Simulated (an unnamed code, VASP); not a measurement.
**Pt: VASP beside the unnamed code**

The input INCAR:

```
ALGO = Normal
EDIFF = 1E-6
ENCUT = 520
ISIF = 2
ISMEAR = -1
LASPH = True
LCHARG = False
LREAL = False
LWAVE = False
NBANDS = 11
NELM = 60
PREC = Accurate
SIGMA = 0.1
```

The input KPOINTS:

```
k-points
0
Gamma
  23 23 23
```

POSCAR

```
Pt
1.0
    0.0000000000      1.9211103559      1.9211103559
    1.9211103559      0.0000000000      1.9211103559
    1.9211103559      1.9211103559      0.0000000000
Pt
1
Direct
    0.0000000000      0.0000000000      0.0000000000
```

Input for the unnamed code:

```yaml
crystal:
  lattice:
    - [0.0, 1.9211103559, 1.9211103559]
    - [1.9211103559, 0.0, 1.9211103559]
    - [1.9211103559, 1.9211103559, 0.0]
  atoms:
    - { symbol: Pt, position: [0.0, 0.0, 0.0] }
hamiltonian:
  xc: lda
  pseudopotentials:
    kind: paw
    paw:
      Pt: "pseudopotentials/Pt.paw"
basis:
  ecutwfc: 420
  fft_grid_basis: typed
kpoints:
  mp_grid: { grid: [23, 23, 23], shift: [0, 0, 0] }
magnetization:
  spin_polarized: false
scf:
  occupations: { method: fermi_dirac, width: 0.1 }
output:
  stress: true
```

Alike in both runs: task single point; functional LDA; k mesh 23 × 23 × 23; occupations fermi-dirac, width 0.1 eV; no spin polarisation.

|  | VASP | unnamed code |
| --- | --- | --- |
| version | VASP 6.6.1 | unnamed code |
| potentials or method | VASP PAW LDA potentials, release 64 (Pt), cutoff 520 eV | plane waves (420 eV) with PAW, scalar-relativistic |
| valence electrons in the cell | 10 | 18 |

The unnamed code gave:

```
pressure (GPa) : 14.0
```

Task: Which values does VASP return?

Result: Pressure (GPa): 15.0.

LDA's correlation is that of Perdew and Zunger in VASP and of Perdew and Wang (1992) in the unnamed code. VASP's potentials hold 10 valence electrons a cell and the unnamed code's 18, so a difference there can come from the potentials and not from the codes.

Neither program's run includes spin-orbit coupling.
